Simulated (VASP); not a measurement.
# K3AlO2 (R-3m) in VASP: further runs

K3AlO2 is run at these levels: PBE; tasks: relaxation of cell and atoms.

All numbers are computed with VASP 6.6.1; they aren't measurements. Logs are shortened: lines on timing, memory, paths and dates and some standing lists are left out, and cuts for length are marked.

## (1) The cell of the first run

It takes space group R-3m (No. 166, trigonal). Conventional cell: a = 8.154 Å, b = 8.154 Å, c = 9.235 Å, α = 90.00°, β = 90.00°, γ = 120.00°. Within 3.6 Å of K (site symmetry 2/m) lie 2 O at 2.73 Å. Within 2.3 Å of Al (site symmetry -3m) lie 2 O at 1.71 Å. O (site symmetry 3m) has 1 Al at 1.71 Å within 2.3 Å.

The cell was generated, and may not be a known phase.

## (2) Relaxation of cell and atoms, PBE

Contents of INCAR:

```
ALGO = Normal
EDIFF = 1E-6
EDIFFG = -0.01
ENCUT = 600
GGA = PE
IBRION = 2
ISIF = 3
ISMEAR = 0
LASPH = True
LCHARG = False
LREAL = False
LWAVE = False
NELM = 60
NSW = 100
PREC = Accurate
SIGMA = 0.02
```

Contents of KPOINTS:

```
k-points
0
Gamma
  6 6 6
```

Contents of POSCAR:

```
K3AlO2
1.0
    4.0772242150      2.3539864981      3.0782747839
   -4.0772242150      2.3539864981      3.0782747839
    0.0000000000     -4.7079729962      3.0782747839
K Al O
3 1 2
Direct
    0.0000000000      0.0000000000      0.5000000000
    0.5000000000      0.0000000000      0.0000000000
    0.0000000000      0.5000000000      0.0000000000
    0.5000000000      0.5000000000      0.5000000000
    0.3153238117      0.3153238117      0.3153238117
    0.6846761883      0.6846761883      0.6846761883
```

Potentials or basis: VASP PAW PBE potentials, release 64 (K_sv, Al, O).

Launch:

```console
$ cat potpaw_PBE.64/K_sv/POTCAR potpaw_PBE.64/Al/POTCAR potpaw_PBE.64/O/POTCAR > POTCAR
$ mpirun -np 1 vasp_std > vasp.out
```

OUTCAR:

```text
EDIFF = 1E-6
   EDIFFG = -0.01
   ENCUT = 600
   GGA = PE
   IBRION = 2
   ISIF = 3
   ISMEAR = 0
   LASPH = True
   LREAL = False
   NELM = 60
   NSW = 100
   PREC = Accurate

 ion  position               nearest neighbor table
   1  0.000  0.000  0.500-   5 2.73   6 2.73
   2  0.500  0.000  0.000-   5 2.73   6 2.73
   3  0.000  0.500  0.000-   5 2.73   6 2.73
   4  0.500  0.500  0.500-   5 1.71   6 1.71
   5  0.315  0.315  0.315-   4 1.71   3 2.73   2 2.73   1 2.73
   6  0.685  0.685  0.685-   4 1.71   3 2.73   2 2.73   1 2.73

  LATTYP: Found a trigonal (rhomboedric) cell.
 ALAT       =     5.6250142558
 COS(alpha) =    -0.0507803205

  Lattice vectors:

 A1 = (   4.0772242150,   2.3539864981,   3.0782747839)
 A2 = (  -4.0772242150,   2.3539864981,   3.0782747839)
 A3 = (   0.0000000000,  -4.7079729962,   3.0782747839)

Analysis of symmetry for initial positions (statically):
=====================================================================
 Subroutine PRICEL returns:
 Original cell was already a primitive cell.

 Routine SETGRP: Setting up the symmetry group for a
 trigonal (rhombohedral) supercell.

 Subroutine GETGRP returns: Found 12 space group operations
 (whereof 12 operations were pure point group operations)
 out of a pool of 12 trial point group operations.

The static configuration has the point symmetry D_3d.

Analysis of symmetry for dynamics (positions and initial velocities):
=====================================================================
 Subroutine PRICEL returns:
 Original cell was already a primitive cell.

 Routine SETGRP: Setting up the symmetry group for a
 trigonal (rhombohedral) supercell.

 Subroutine GETGRP returns: Found 12 space group operations
 (whereof 12 operations were pure point group operations)
 out of a pool of 12 trial point group operations.

The dynamic configuration has the point symmetry D_3d.

 Subroutine INISYM returns: Found 12 space group operations
 (whereof 12 operations are pure point group operations),
 and found     1 'primitive' translations

----------------------------------------------------------------------------------------

                                     Primitive cell

  volume of cell :     177.2667

  direct lattice vectors                    reciprocal lattice vectors
     4.077224215  2.353986498  3.078274784     0.122632451  0.070801879  0.108285763
    -4.077224215  2.353986498  3.078274784    -0.122632451  0.070801879  0.108285763
     0.000000000 -4.707972996  3.078274784     0.000000000 -0.141603758  0.108285763

  length of vectors
     5.625014256  5.625014256  5.625014256     0.178262252  0.178262252  0.178262252

  position of ions in fractional coordinates (direct lattice)
     0.000000000  0.000000000  0.500000000
     0.500000000  1.000000000  0.000000000
     1.000000000  0.500000000  0.000000000
     0.500000000  0.500000000  0.500000000
     0.315323812  0.315323812  0.315323812
     0.684676188  0.684676188  0.684676188

  ion indices of the primitive-cell ions
   primitive index   ion index
                 1           1
                 2           2
                 3           3
                 4           4
                 5           5
                 6           6

----------------------------------------------------------------------------------------

 KPOINTS: k-points

Automatic generation of k-mesh.
 Grid dimensions read from file:
 generate k-points for:    6    6    6

 Generating k-lattice:

  Cartesian coordinates                     Fractional coordinates (reciprocal lattice)
     0.020438742  0.011800313  0.018047627     0.166666667 -0.000000000  0.000000000
    -0.020438742  0.011800313  0.018047627    -0.000000000  0.166666667  0.000000000
     0.000000000 -0.023600626  0.018047627     0.000000000  0.000000000  0.166666667

  Length of vectors
     0.029710375  0.029710375  0.029710375

  Shift w.r.t. Gamma in fractional coordinates (k-lattice)
     0.000000000  0.000000000  0.000000000

 Subroutine IBZKPT returns following result:
 ===========================================

 Found     32 irreducible k-points:

 Following reciprocal coordinates:
            Coordinates               Weight
  0.000000  0.000000  0.000000      1.000000
  0.166667 -0.000000  0.000000      6.000000
  0.333333  0.000000  0.000000      6.000000
  0.500000 -0.000000  0.000000      3.000000
  0.166667  0.166667  0.000000      6.000000
  0.333333  0.166667 -0.000000     12.000000
[... 16 lines left out ...]
  0.500000  0.500000  0.166667      6.000000
 -0.333333  0.500000  0.166667     12.000000
 [... further k-points ...]
   k-points           NKPTS =     32   k-points in BZ     NKDIM =     32   number of bands    NBANDS=     25
   number of dos      NEDOS =    301   number of ions     NIONS =      6
   total plane-waves  NPLWV = 110592
   dimension x,y,z NGX =    48 NGY =   48 NGZ =   48
   dimension x,y,z NGXF=    96 NGYF=   96 NGZF=   96
   ions per type =               3   1   2
   NGX,Y,Z   is equivalent  to a cutoff of  14.19, 14.19, 14.19 a.u.
   NGXF,Y,Z  is equivalent  to a cutoff of  28.37, 28.37, 28.37 a.u.
 SYSTEM =  unknown system
   PREC   = accura    normal or accurate (medium, high low for compatibility)
   ISTART =      0    job   : 0-new  1-cont  2-samecut
   ICHARG =      2    charge: 1-file 2-atom 10-const
   ISPIN  =      1    spin polarized calculation?
   LNONCOLLINEAR =      F non collinear calculations
   LSORBIT =      F    spin-orbit coupling
   LASPH  =      T    aspherical Exc in radial PAW
   ENCUT  =  600.0 eV  44.10 Ry    6.64 a.u.  11.23 11.23 11.23*2*pi/ulx,y,z
   NELM   =     60;   NELMIN=  2; NELMDL= -5     # of ELM steps
   EDIFF  = 0.1E-05   stopping-criterion for ELM
   LREAL  =      F    real-space projection
   EDIFFG = -.1E-01   stopping-criterion for IOM
   NSW    =    100    number of steps for IOM
   IBRION =      2    ionic relax: 0-MD 1-quasi-New 2-CG
   NFREE  =      1    steps in history (QN), initial steepest desc. (CG)
   ISIF   =      3    stress and relaxation
   ISYM   =      2    0-nonsym 1-usesym 2-fastsym
   POTIM  = 0.5000    time-step for ionic-motion
   TEBEG  =    0.0;   TEEND  =   0.0 temperature during run
   PSTRESS=    0.0 pullay stress
   NELECT =      42.0000    total number of electrons
   NUPDOWN=      -1.0000    fix difference up-down
   EMIN   =  10.00;   EMAX   =-10.00  energy-range for DOS
   EFERMI =   0.00;   METHOD = LEGACY
   ISMEAR =     0;   SIGMA  =   0.02  broadening in eV -4-tet -1-fermi 0-gaus
   EFERMI_NEDOS =   21; number of points for ismear=-14 and -15
   IALGO  =     38    algorithm
   IMIX   =      4    mixing-type and parameters
     AMIX     =   0.40;   BMIX     =  1.00
     AMIX_MAG =   1.60;   BMIX_MAG =  1.00
  volume/ion in A,a.u.               =      29.54       199.38
  Fermi-wavevector in a.u.,A,eV,Ry     =   1.013014  1.914319 13.962268  1.026198
  Thomas-Fermi vector in A             =   2.146158
   LORBIT       =      0    0 simple, 1 ext, 2 COOP (PROOUT), +10 PAW based schemes
   GGA     = PE    functional components
   LHFCALC =     F    Hartree Fock is set to
   AEXX    =    0.0000 exact exchange contribution
   IVDW    =     0    specifies the selected vdW correction
   LEPSILON=     F    determine dielectric tensor
   LRPA    =     F    only Hartree local field effects (RPA)
 conjugate gradient relaxation of ions
 non-spin polarized calculation
 Gauss-broadening in eV      SIGMA  =   0.02
  energy-cutoff  :      600.00
  volume of cell :      177.27
 maximum number of plane-waves:      5959
 NGX is ok and might be reduce to    48

--------------------------------------- Ionic step        1  -------------------------------------------

 number of electron      41.9999998 magnetization

 Free energy of the ion-electron system (eV)
  ---------------------------------------------------
  ext. energy  EPLUGINS =         0.00000000
  ---------------------------------------------------
  free energy    TOTEN  =       -23.68835300 eV

  energy without entropy =      -23.68772110  energy(sigma->0) =      -23.68803705

------------------------ aborting loop because EDIFF is reached ----------------------------------------

  FORCE on cell =-STRESS in cart. coord.  units (eV):
  Direction    XX          YY          ZZ          XY          YZ          ZX
  --------------------------------------------------------------------------------------
  -------------------------------------------------------------------------------------
  Total        0.1621537      0.1621537      0.1335081      0.0000000     -0.0000000      0.0000000
  in kB        1.4655829      1.4655829      1.2066771      0.0000000     -0.0000000      0.0000000
  external PRESSURE =       1.3792809 kB  Pullay stress =       0.0000000 kB
[... 101 lines left out ...]
  FREE ENERGIE OF THE ION-ELECTRON SYSTEM (eV)
  ---------------------------------------------------
  free  energy   TOTEN  =       -23.6889614371 eV

  energy  without entropy=      -23.6883114172  energy(sigma->0) =      -23.68863643

[... ionic steps 4 to 13 ...]

--------------------------------------- Ionic step       14  -------------------------------------------

 number of electron      41.9999993 magnetization

------------------------ aborting loop because EDIFF is reached ----------------------------------------

  FORCE on cell =-STRESS in cart. coord.  units (eV):
  Direction    XX          YY          ZZ          XY          YZ          ZX
  --------------------------------------------------------------------------------------
  -------------------------------------------------------------------------------------
  Total       -0.0167822     -0.0167822      0.0253904      0.0000000      0.0000000      0.0000000
  in kB       -0.1505791     -0.1505791      0.2278159      0.0000000      0.0000000      0.0000000
  external PRESSURE =      -0.0244474 kB  Pullay stress =       0.0000000 kB
[... 65 lines left out ...]
  energy  without entropy=      -23.6964008080  energy(sigma->0) =      -23.69684910

--------------------------------------- Ionic step       16  -------------------------------------------

 number of electron      41.9999993 magnetization

 Free energy of the ion-electron system (eV)
  ---------------------------------------------------
  ext. energy  EPLUGINS =         0.00000000
  ---------------------------------------------------
  free energy    TOTEN  =       -23.69743769 eV

  energy without entropy =      -23.69651468  energy(sigma->0) =      -23.69697618

 E-fermi :   1.5998     XC(G=0):  -7.2592

 val. band max:        1.5992730817   @ k =   0.5000   0.1667   0.0000
 cond. band min:       1.6558055627   @ k =  -0.1667   0.5000   0.1667
 fundamental gap:      0.0565324810
 Fermi energy:         1.5997865675

 k-point     1 :       0.0000    0.0000    0.0000
  band No.  band energies     occupation
      1     -30.1290      2.00000
      2     -30.0878      2.00000
      3     -30.0878      2.00000
      4     -16.6197      2.00000
      5     -16.5409      2.00000
      6     -13.9058      2.00000
[... 661 lines left out ...]
     24       3.1932      0.00000
     25       4.1543      0.00000

 [... further k-points ...]

------------------------ aborting loop because EDIFF is reached ----------------------------------------

  FORCE on cell =-STRESS in cart. coord.  units (eV):
  Direction    XX          YY          ZZ          XY          YZ          ZX
  --------------------------------------------------------------------------------------
  -------------------------------------------------------------------------------------
  Total       -0.0205791     -0.0205791     -0.0483852      0.0000000      0.0000000      0.0000000
  in kB       -0.1845916     -0.1845916     -0.4340079      0.0000000      0.0000000      0.0000000
  external PRESSURE =      -0.2677304 kB  Pullay stress =       0.0000000 kB
[... 21 lines left out ...]
  FREE ENERGIE OF THE ION-ELECTRON SYSTEM (eV)
  ---------------------------------------------------
  free  energy   TOTEN  =       -23.6974376916 eV

  energy  without entropy=      -23.6965146769  energy(sigma->0) =      -23.69697618

 reached required accuracy - stopping structural energy minimisation
```

It took 19 min on 1 thread of Intel Xeon Platinum 8488C (Sapphire Rapids), shared host; peak memory 0.44 GiB.

What came out:

* Free energy: -23.6974 eV
* Relaxed volume: 29.77 Å³/atom
* Relaxed cell: a = 5.659 Å, b = 5.659 Å, c = 5.659 Å, α = 95.40°, β = 95.40°, γ = 95.40°
* Space group after relaxing (to 0.1 Å): R-3m (No. 166)
* Energy gained by relaxing: 1.5 meV/atom
* Ionic steps: 16
* Pressure after relaxing: 0.0 GPa
* Band gap on the k mesh: zero (bands 21 and 22 overlap by 0.29 eV)

Forces in eV/Å, atoms in the order of the input:
```
K    0.000  0.000  0.000
K    0.000  0.000  0.000
K    0.000  0.000  0.000
Al   0.000  0.000  0.000
O    0.000  0.000 -0.003
O    0.000  0.000  0.003
```

The path:
| step | energy change (eV) | largest force (eV/Å) | pressure (GPa) | volume (Å³) |
| --- | --- | --- | --- | --- |
| 1 | 0.0000 | 0.1082 | 0.14 | 177.27 |
| 2 | -0.0005 | 0.0421 | -0.07 | 177.92 |
| 3 | -0.0006 | 0.0011 | -0.01 | 177.74 |
| 4 | -0.0015 | 0.0047 | -0.02 | 178.03 |
| 5 | -0.0035 | 0.0244 | -0.07 | 178.91 |
| 6 | -0.0052 | 0.0653 | -0.15 | 180.63 |
| 7 | -0.0064 | 0.0384 | -0.13 | 180.18 |
| 8 | -0.0081 | 0.0082 | -0.08 | 179.14 |
| 9 | -0.0085 | 0.0716 | 0.04 | 177.03 |
| 10 | -0.0087 | 0.0395 | -0.01 | 177.95 |
| 11 | -0.0078 | 0.1525 | 0.24 | 177.31 |
| 12 | -0.0089 | 0.0082 | 0.05 | 177.79 |
| 13 | -0.0090 | 0.0143 | 0.03 | 178.15 |
| 14 | -0.0091 | 0.0214 | 0.00 | 178.56 |
| 15 | -0.0089 | 0.0504 | -0.09 | 178.76 |
| 16 | -0.0091 | 0.0027 | -0.03 | 178.62 |

Final structure:
```xyz
6
Lattice="4.1852 2.4163 2.9437 -4.1852 2.4163 2.9437 0.0000 -4.8327 2.9437" Properties=species:S:1:pos:R:3 pbc="T T T"
K     0.0000   -2.4163    1.4719
K     2.0926    1.2082    1.4719
K    -2.0926    1.2082    1.4719
Al    0.0000    0.0000    4.4156
O     0.0000    0.0000    2.7014
O     0.0000    0.0000    6.1297
```

## (3) Relaxation of cell and atoms, PBE

This run uses another cell than the first one, of 29.72 Å³/atom.

Contents of INCAR:

```
SYSTEM = K3AlO2
PREC     = Accurate       ! precision mode
ENCUT    = 600            ! plane-wave cutoff, eV
EDIFF    = 1E-6           ! SCF threshold, eV
ISMEAR   = 0              ! smearing method
SIGMA    = 0.1            ! smearing width, eV
LREAL    = .FALSE.        ! projectors in reciprocal space
LASPH    = .TRUE.         ! aspherical terms in the spheres
NELM     = 60             ! most SCF steps
ALGO     = Normal         ! electronic algorithm
ISIF     = 3              ! what is computed and relaxed
LWAVE    = .FALSE.        ! write WAVECAR
LCHARG   = .FALSE.        ! write CHGCAR
GGA      = PE             ! functional
IBRION   = 2              ! ionic algorithm
NSW      = 100            ! ionic steps
EDIFFG   = -0.01          ! ionic threshold
```

Contents of KPOINTS:

```
Automatic mesh
0
G
  6 6 6
  0 0 0
```

Contents of POSCAR:

```
K3AlO2
1.0
    4.1751520573      2.4105251642      2.9534903925
   -4.1751520573      2.4105251642      2.9534903925
    0.0000000000     -4.8210503284      2.9534903925
K Al O
3 1 2
Direct
    0.0000000000      0.0000000000      0.5000000000
    0.5000000000      0.0000000000      0.0000000000
    0.0000000000      0.5000000000      0.0000000000
    0.5000000000      0.5000000000      0.5000000000
    0.3068753793      0.3068753793      0.3068753793
    0.6931246207      0.6931246207      0.6931246207
```

Potentials or basis: VASP PAW PBE potentials, release 64 (K_sv, Al, O).

Launch:

```console
$ cat potpaw_PBE.64/K_sv/POTCAR potpaw_PBE.64/Al/POTCAR potpaw_PBE.64/O/POTCAR > POTCAR
$ mpirun -np 1 vasp_std > vasp.out
```

Run time: 4.6 min. Hardware: 1 thread of Intel Xeon Platinum 8488C (Sapphire Rapids), shared host; peak memory 0.44 GiB.

It converged, with:

```
Free energy                           : -23.7030 eV
Relaxed volume                        : 29.74 Å³/atom
Relaxed cell                          : a = 5.655 Å, b = 5.655 Å, c = 5.655 Å, α = 95.18°, β = 95.18°, γ = 95.18°
Space group after relaxing (to 0.1 Å) : R-3m (No. 166)
Energy gained by relaxing             : 0.0 meV/atom
Ionic steps                           : 3
Pressure after relaxing               : 0.0 GPa
Band gap on the k mesh                : zero (bands 21 and 22 overlap by 0.29 eV)
```

Final structure:
```xyz
6
Lattice="4.1753 2.4106 2.9552 -4.1753 2.4106 2.9552 0.0000 -4.8212 2.9552" Properties=species:S:1:pos:R:3 pbc="T T T"
K     0.0000   -2.4106    1.4776
K     2.0877    1.2053    1.4776
K    -2.0877    1.2053    1.4776
Al    0.0000    0.0000    4.4328
O     0.0000    0.0000    2.7197
O     0.0000    0.0000    6.1459
```

Levels at points of the mesh, in eV from the Fermi level:
```
           k point  band 17  band 18  band 19  band 20  band 21  band 22  band 23  band 24  band 25
(0.00, 0.00, 0.00)    -3.52    -3.52    -3.47    -3.47    -2.05     1.21     1.69     1.69     2.36
(0.50, 0.00, 0.00)    -3.81    -3.72    -3.35    -3.23    -0.69    -0.14     1.46     1.95     2.71
(0.50, 0.50, 0.00)    -4.06    -3.65    -3.34    -3.11    -0.12     0.69     0.90     0.94     2.97
(0.50, 0.50, 0.50)    -3.73    -3.73    -3.42    -3.42     0.15     1.15     1.15     1.60     1.60
```

The gap in the log of VASP goes by the Fermi energy; the results here count the filled bands.